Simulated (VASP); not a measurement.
# TiSi18N24 (a cell with a defect) in VASP: further runs

TiSi18N24 (a cell with a defect) is run at these levels: PBE; tasks: single point.

Program: VASP 6.6.1. These are calculated values, not measurements. Logs are shortened: lines on timing, memory, paths and dates and some standing lists are left out, and cuts for length are marked.

## 1. The cell of the first run

The cell holds a defect, 43 atoms: a = 7.663 Å, b = 7.663 Å, c = 8.778 Å, α = 90.00°, β = 90.00°, γ = 120.00°.

## 2. Single point, PBE

INCAR

```
PREC     = Accurate       # precision mode
ENCUT    = 520            # plane-wave cutoff, eV
EDIFF    = 1E-6           # SCF threshold, eV
ISMEAR   = -1             # smearing method
SIGMA    = 0.01           # smearing width, eV
LREAL    = Auto         
LASPH    = T              # aspherical terms in the spheres
NELM     = 120            # most SCF steps
ALGO     = Normal         # electronic algorithm
ISIF     = 2              # what is computed and relaxed
LWAVE    = F              # write WAVECAR
LCHARG   = F              # write CHGCAR
GGA      = PE             # functional
NBANDS   = 129            # bands
GGA_COMPAT= F            
ISYM     = -1
```

KPOINTS

```
explicit points
1
Reciprocal
  0.25000000   0.25000000   0.25000000 1
```

POSCAR

```
TiSi18N24
1.0
    7.6633883300      0.0000000000      0.0000000000
   -3.8316941700      6.6366889800      0.0000000000
    0.0000000000      0.0000000000      8.7784169900
Si N Ti
18 24 1
Direct
    0.2307271384      0.8233150737      0.2474097519
    0.4063739626      0.2314955493      0.0817542067
    0.8244783471      0.5917050129      0.0825305924
    0.1763831357      0.4071963912      0.2472301515
    0.5924376485      0.7690846347      0.2478560187
    0.7669683899      0.1742055079      0.0824359769
    0.2309649238      0.8274064731      0.5857951769
    0.4026219858      0.2307220340      0.4142598047
    0.8275896192      0.5961995759      0.4144489860
    0.1716958060      0.4027316500      0.5859615682
    0.5967604676      0.7682388209      0.5861669956
    0.7683496376      0.1714377659      0.4146230557
    0.2323007920      0.8247357162      0.9179560636
    0.4068329027      0.2298674083      0.7525397857
    0.8229238909      0.5917352221      0.7531803879
    0.1748108275      0.4072438949      0.9178680222
    0.5929087339      0.7674317835      0.9186500711
    0.7685472056      0.1756259023      0.7530047031
    0.3333327486      0.6666008219      0.2493528318
    0.6657194899      0.3323535206      0.0809149317
    0.9696726021      0.6616842592      0.2467189519
    0.2970526738      0.9699315247      0.0831311403
    0.6715760395      0.7008434128      0.0841533150
    0.3352571946      0.3056447850      0.2460386840
    0.0298799057      0.3281482894      0.0831592101
    0.6926457597      0.0289320531      0.2468833311
    0.3336623757      0.6666139448      0.5836711918
    0.6656721442      0.3323003049      0.4167366690
    0.9657733359      0.6749396924      0.5857119445
    0.2882662038      0.9663727486      0.4146069749
    0.6758676056      0.7087532072      0.4147920134
    0.3233884646      0.2901564667      0.5855938017
    0.0335333413      0.3239952693      0.4147027494
    0.7109425151      0.0325483874      0.5858478354
    0.3335621123      0.6666041726      0.9194683755
    0.6659378030      0.3323374189      0.7510086868
    0.9694137964      0.6707661439      0.9172467681
    0.3065303424      0.9699896067      0.7534862490
    0.6640444830      0.6932824723      0.7543970987
    0.3277284598      0.2981286159      0.9162450510
    0.0296259477      0.3372493410      0.7536772250
    0.7021957741      0.0290021794      0.9172717200
   -0.0004551765     -0.0005709012      0.5001916671
```

Potentials or basis: VASP PAW PBE potentials, release 64 (Si, N, Ti_sv).

Launch:

```bash
cat potpaw_PBE.64/Si/POTCAR potpaw_PBE.64/N/POTCAR potpaw_PBE.64/Ti_sv/POTCAR > POTCAR
mpirun -np 1 vasp_std > vasp.out
```

OUTCAR:

```text
PREC = Accurate
   ENCUT = 520
   EDIFF = 1E-6
   ISMEAR = -1
   LREAL = Auto
   LASPH = T
   NELM = 120
   ISIF = 2
   GGA = PE
   ISYM = -1

 ion  position               nearest neighbor table
   1  0.231  0.823  0.247-  19 1.73  22 1.74  21 1.75  30 1.75  13 2.89   7 2.97   5 3.00   4 3.00
                             9 3.06   3 3.07   2 3.08   8 3.08
   2  0.406  0.231  0.082-  24 1.73  20 1.74  22 1.74  40 1.74  14 2.89   8 2.92   3 3.01   6 3.01
                             4 3.07  13 3.07  16 3.07   1 3.08
   3  0.824  0.592  0.083-  21 1.73  20 1.74  37 1.74  23 1.75  15 2.89   9 2.91   6 3.00   2 3.01
                             1 3.07  17 3.07  13 3.08   5 3.09
   4  0.176  0.407  0.247-  19 1.73  25 1.74  24 1.74  33 1.75  16 2.89  10 2.97   1 3.00   5 3.00
                             8 3.05   2 3.07   6 3.09  12 3.09
   5  0.592  0.769  0.248-  19 1.73  23 1.74  26 1.74  31 1.75  17 2.89  11 2.97   1 3.00   4 3.00
                            12 3.05   6 3.06   9 3.09   3 3.09
   6  0.767  0.174  0.082-  20 1.74  26 1.74  42 1.74  25 1.75  18 2.89  12 2.92   3 3.00   2 3.01
                             5 3.06  17 3.07  16 3.08   4 3.09
   7  0.231  0.827  0.586-  38 1.75  27 1.76  30 1.77  29 1.77  43 2.79  13 2.92   1 2.97  14 3.05
                            10 3.05  11 3.06   9 3.08   8 3.08  15 3.09
   8  0.403  0.231  0.414-  24 1.75  30 1.76  28 1.76  32 1.76  43 2.79   2 2.92  14 2.97   9 3.05
                             4 3.05  12 3.06  10 3.08   7 3.08   1 3.08
   9  0.828  0.596  0.414-  21 1.75  31 1.76  29 1.76  28 1.77  43 2.79   3 2.91  15 2.97  12 3.05
[... 41 lines left out ...]
  41  0.030  0.337  0.754-  16 1.73  10 1.75  18 1.75
  42  0.702  0.029  0.917-  18 1.74   6 1.74  17 1.74
  43  1.000  0.999  0.500-  11 2.79  12 2.79   8 2.79   9 2.79  10 2.79   7 2.79

IMPORTANT INFORMATION: All symmetrisations will be switched off!
NOSYMM: (Re-)initialisation of all symmetry stuff for point group C_1.

----------------------------------------------------------------------------------------

                                     Primitive cell

  volume of cell :     446.4661

  direct lattice vectors                    reciprocal lattice vectors
     7.663388330  0.000000000  0.000000000     0.130490582  0.075338772  0.000000000
    -3.831694170  6.636688980  0.000000000     0.000000000  0.150677545  0.000000000
     0.000000000  0.000000000  8.778416990     0.000000000  0.000000000  0.113915755

  length of vectors
     7.663388330  7.663388339  8.778416990     0.150677545  0.150677545  0.113915755

  position of ions in fractional coordinates (direct lattice)
     0.230727138  0.823315074  0.247409752
     0.406373963  0.231495549  0.081754207
     0.824478347  0.591705013  0.082530592
     0.176383136  0.407196391  0.247230151
     0.592437649  0.769084635  0.247856019
     0.766968390  0.174205508  0.082435977
[... 35 lines left out ...]
     0.702195774  0.029002179  0.917271720
     0.999544824  0.999429099  0.500191667
[... 88 lines left out ...]
   NUPDOWN=      -1.0000    fix difference up-down
   EMIN   =  10.00;   EMAX   =-10.00  energy-range for DOS
   EFERMI =   0.00;   METHOD = LEGACY
   ISMEAR =    -1;   SIGMA  =   0.01  broadening in eV -4-tet -1-fermi 0-gaus
   EFERMI_NEDOS =   21; number of points for ismear=-14 and -15
   IALGO  =     38    algorithm
   IMIX   =      4    mixing-type and parameters
     AMIX     =   0.40;   BMIX     =  1.00
     AMIX_MAG =   1.60;   BMIX_MAG =  1.00
  volume/ion in A,a.u.               =      10.38        70.07
  Fermi-wavevector in a.u.,A,eV,Ry     =   1.260923  2.382800 21.632283  1.589928
  Thomas-Fermi vector in A             =   2.394409
   LORBIT       =      0    0 simple, 1 ext, 2 COOP (PROOUT), +10 PAW based schemes
   GGA     = PE    functional components
   LHFCALC =     F    Hartree Fock is set to
   AEXX    =    0.0000 exact exchange contribution
   IVDW    =     0    specifies the selected vdW correction
   LEPSILON=     F    determine dielectric tensor
   LRPA    =     F    only Hartree local field effects (RPA)
 non-spin polarized calculation
  energy-cutoff  :      520.00
  volume of cell :      446.47
 maximum number of plane-waves:     12026
 NGX is ok and might be reduce to    56
   NGX = 29   NGY = 29   NGZ = 33

 number of electron     203.9999992 magnetization

 Free energy of the ion-electron system (eV)
  ---------------------------------------------------
  ext. energy  EPLUGINS =         0.00000000
  ---------------------------------------------------
  free energy    TOTEN  =      -346.73740488 eV

  energy without entropy =     -346.73740488  energy(sigma->0) =     -346.73740488

 E-fermi :  10.6584     XC(G=0): -10.9794

 val. band max:       10.3987693113   @ k =   0.2500   0.2500   0.2500
 cond. band min:      10.9187596917   @ k =   0.2500   0.2500   0.2500
 fundamental gap:      0.5199903804
 Fermi energy:        10.6583650953

 k-point     1 :       0.2500    0.2500    0.2500
  band No.  band energies     occupation
      1     -46.0087      2.00000
      2     -22.5624      2.00000
      3     -22.3705      2.00000
      4     -22.3460      2.00000
      5     -10.6514      2.00000
      6     -10.1900      2.00000
[... 106 lines left out ...]
    113      12.5930      0.00000
    114      12.6361      0.00000
 [bands above 114 left out]

------------------------ aborting loop because EDIFF is reached ----------------------------------------

  FORCE on cell =-STRESS in cart. coord.  units (eV):
  Direction    XX          YY          ZZ          XY          YZ          ZX
  --------------------------------------------------------------------------------------
  -------------------------------------------------------------------------------------
  Total       -0.4759266      0.3495624     16.2177547      0.5552868      0.4339305      0.1032192
  in kB       -1.7078985      1.2544312     58.1986358      1.9926885      1.5571925      0.3704098
  external PRESSURE =      19.2483895 kB  Pullay stress =       0.0000000 kB

 VOLUME and BASIS-vectors are now :
 -----------------------------------------------------------------------------
  energy-cutoff  :      520.00
  volume of cell :      446.47
      direct lattice vectors                 reciprocal lattice vectors
     7.663388330  0.000000000  0.000000000     0.130490582  0.075338772  0.000000000
    -3.831694170  6.636688980  0.000000000     0.000000000  0.150677545  0.000000000
     0.000000000  0.000000000  8.778416990     0.000000000  0.000000000  0.113915755

 POSITION                                       TOTAL-FORCE (eV/Angst)
 -----------------------------------------------------------------------------------
     -1.38654      5.46409      2.17187        -0.000844     -0.001290      0.001854
      2.22718      1.53636      0.71767         0.002456     -0.006236      0.006048
      4.05107      3.92696      0.72449        -0.005114      0.002553      0.005421
     -0.20856      2.70244      2.17029        -0.000158      0.002353      0.001714
      1.59318      5.10418      2.17578        -0.000451      0.000467      0.000366
      5.21007      1.15615      0.72366         0.004824      0.005694      0.004232
[... 35 lines left out ...]
      5.27007      0.19248      8.05219         0.002629     -0.004401      0.000734
      3.83039      6.63290      4.39089        -0.000372     -0.009572      0.016980
 -----------------------------------------------------------------------------------
    total drift:                               -0.003812     -0.010446      0.019560

  FREE ENERGIE OF THE ION-ELECTRON SYSTEM (eV)
  ---------------------------------------------------
  free  energy   TOTEN  =      -346.7374048759 eV

  energy  without entropy=     -346.7374048759  energy(sigma->0) =     -346.73740488
```

Run time: 5.9 min. Hardware: 1 thread of Intel Xeon 8259CL, shared host; peak memory 0.55 GiB.

Results:

* Free energy: -346.7374 eV
* Pressure: 1.9 GPa
* Largest force: 0.019 eV/Å

Forces on the atoms (eV/Å):
```
Si  -0.001 -0.001  0.002
Si   0.002 -0.006  0.006
Si  -0.005  0.003  0.005
Si   0.000  0.002  0.002
Si   0.000  0.000  0.000
Si   0.005  0.006  0.004
Si  -0.001 -0.001 -0.002
Si   0.001 -0.007  0.000
Si  -0.001  0.001 -0.001
Si   0.003 -0.001 -0.004
Si  -0.003  0.004 -0.002
Si  -0.001  0.004 -0.002
Si  -0.005 -0.004 -0.003
Si   0.003 -0.002 -0.003
Si  -0.004 -0.003 -0.002
Si   0.005 -0.002 -0.004
Si  -0.003  0.010 -0.006
Si   0.000  0.003 -0.001
N    0.001  0.000  0.001
N    0.001 -0.001 -0.001
N   -0.002  0.003 -0.001
N   -0.002  0.006 -0.002
N    0.006 -0.001  0.002
N   -0.001  0.000 -0.003
N   -0.004 -0.004 -0.002
N    0.004 -0.002  0.000
N    0.000  0.001  0.003
N    0.001 -0.001 -0.003
N    0.003 -0.002 -0.001
N    0.004  0.004 -0.002
N    0.000 -0.005 -0.003
N    0.001  0.005  0.000
N   -0.003  0.002 -0.001
N   -0.002 -0.001 -0.002
N    0.001 -0.001  0.000
N    0.000  0.000  0.001
N    0.003  0.004  0.001
N   -0.002  0.004  0.002
N    0.002 -0.001  0.002
N   -0.004  0.001 -0.001
N   -0.002 -0.004  0.002
N    0.003 -0.004  0.001
Ti   0.000 -0.010  0.017
```

Levels at points of the mesh, in eV from the Fermi level:
```csv
k point,band 99,band 100,band 101,band 102,band 103,band 104,band 105,band 106
"(0.25, 0.25, 0.25)",-4.15,-4.04,-0.35,-0.26,0.26,1.07,1.17,1.30
```

## 3. Single point, PBE

INCAR

```
SYSTEM = TiSi18N24
  PREC = Accurate
  ENCUT = 520
  EDIFF = 1E-6
  ISMEAR = -1
  SIGMA = 0.01
  LREAL = Auto
  LASPH = .True.
  NELM = 120
  ALGO = Normal
  ISIF = 2
  LWAVE = .False.
  LCHARG = .True.
  GGA = PE
  LELF = .True.
  LVHAR = .True.
  NBANDS = 129
  GGA_COMPAT = .False.
  ISYM = -1
```

KPOINTS is that of step 2.

POSCAR

```
TiSi18N24
1.0
    7.6633883300      0.0000000000      0.0000000000
   -3.8316941700      6.6366889800      0.0000000000
    0.0000000000      0.0000000000      8.7784169900
Si N Ti
18 24 1
Direct
    0.2316991363      0.8234951218      0.2489632245
    0.4057828455      0.2305485468      0.0850157837
    0.8237496878      0.5908988672      0.0845364262
    0.1744247298      0.4061713617      0.2486295653
    0.5923859242      0.7665036007      0.2481611437
    0.7664483259      0.1735642582      0.0842254362
    0.2302952486      0.8262767800      0.5812249527
    0.4060875262      0.2286227371      0.4143958990
    0.8221599385      0.5905932931      0.4135438091
    0.1709160693      0.4015600261      0.5808480055
    0.5960615535      0.7673739142      0.5805675449
    0.7679450805      0.1744529544      0.4135642000
    0.2301088057      0.8225273199      0.9195771868
    0.4016261632      0.2294220815      0.7526312554
    0.8265684214      0.5945387846      0.7523330240
    0.1760255128      0.4065237964      0.9197347323
    0.5920929699      0.7683677833      0.9187940160
    0.7678532090      0.1702715019      0.7520592844
    0.3330480432      0.6655297564      0.2470881712
    0.6651218559      0.3315499651      0.0861757878
    0.9688894779      0.6696075428      0.2498437933
    0.2964961398      0.9690666565      0.0838074793
    0.6712374494      0.7002921207      0.0825374325
    0.3269119965      0.2967433017      0.2506753783
    0.0291964239      0.3275087934      0.0833855353
    0.7014125872      0.0279176861      0.2493626132
    0.3329530961      0.6654886214      0.5832381859
    0.6651614229      0.3310974805      0.4155089698
    0.9650196939      0.6745307809      0.5811236816
    0.3059350672      0.9686637447      0.4135690984
    0.6631961891      0.6920330324      0.4124625208
    0.3227747952      0.2891939046      0.5812584440
    0.0291473444      0.3362589398      0.4129738886
    0.7104255236      0.0316269153      0.5807149519
    0.3329903401      0.6659608448      0.9177353968
    0.6648418036      0.3309681991      0.7499700695
    0.9688086419      0.6609331872      0.9199812460
    0.2874073698      0.9652120235      0.7523471496
    0.6757044228      0.7080785335      0.7518374905
    0.3351085039      0.3052424192      0.9208239947
    0.0330224466      0.3227436160      0.7523097852
    0.6918343494      0.0282074391      0.9198012591
   -0.0007787936     -0.0010737282      0.6665339556
```

Potentials or basis: VASP PAW PBE potentials, release 64 (Si, N, Ti_sv).

Launch:

```bash
cat potpaw_PBE.64/Si/POTCAR potpaw_PBE.64/N/POTCAR potpaw_PBE.64/Ti_sv/POTCAR > POTCAR
mpirun -np 1 vasp_std > vasp.out
```

Wall time 6 min (1 thread of Intel Xeon 8259CL, shared host); peak memory 0.55 GiB.

It converged, with:

```yaml
Free_energy: -346.7624 eV
Pressure: 2.0 GPa
Largest_force: 0.023 eV/Å
```

Forces in eV/Å, atoms in the order of the input:
```
Si  -0.006 -0.005  0.008
Si   0.002  0.001  0.004
Si  -0.009  0.000 -0.001
Si   0.005  0.000  0.005
Si  -0.003  0.002  0.009
Si  -0.006  0.003  0.004
Si  -0.008  0.000 -0.001
Si  -0.001 -0.007  0.001
Si  -0.008 -0.007  0.005
Si   0.007  0.005 -0.003
Si   0.001  0.000 -0.006
Si  -0.007 -0.004 -0.001
Si   0.002  0.004 -0.003
Si   0.014  0.003 -0.002
Si  -0.004  0.022 -0.006
Si   0.001  0.002 -0.003
Si  -0.002  0.004  0.001
Si  -0.007  0.007 -0.003
N    0.000  0.003 -0.004
N    0.001 -0.005 -0.001
N    0.008  0.005 -0.004
N    0.000  0.006 -0.002
N    0.007 -0.003 -0.002
N   -0.002 -0.001  0.000
N    0.003 -0.003 -0.002
N    0.005  0.000 -0.003
N   -0.003  0.000  0.001
N    0.002  0.005 -0.003
N    0.008 -0.003 -0.007
N    0.000  0.006 -0.002
N    0.005  0.002  0.006
N   -0.002  0.002  0.004
N    0.002 -0.001  0.006
N    0.001  0.001  0.006
N   -0.001  0.000  0.001
N   -0.001 -0.006  0.003
N    0.002 -0.004  0.007
N    0.003 -0.004  0.005
N   -0.004 -0.009  0.001
N   -0.005 -0.008 -0.011
N   -0.005 -0.006  0.003
N    0.009 -0.005 -0.004
Ti  -0.003 -0.002 -0.005
```

Stress tensor (GPa, compression positive):
```
-0.31  0.13 -0.05
 0.13  0.19 -0.21
-0.05 -0.21  6.06
```

Levels at points of the mesh, in eV from the Fermi level:
```
           k point  band 98  band 99  band 100  band 101  band 102  band 103  band 104  band 105  band 106  band 107
(0.25, 0.25, 0.25)    -4.31    -4.12     -4.01     -0.33     -0.27      0.28      1.11      1.24      1.34      1.49
```

(Part 1 of 2 ends here.)
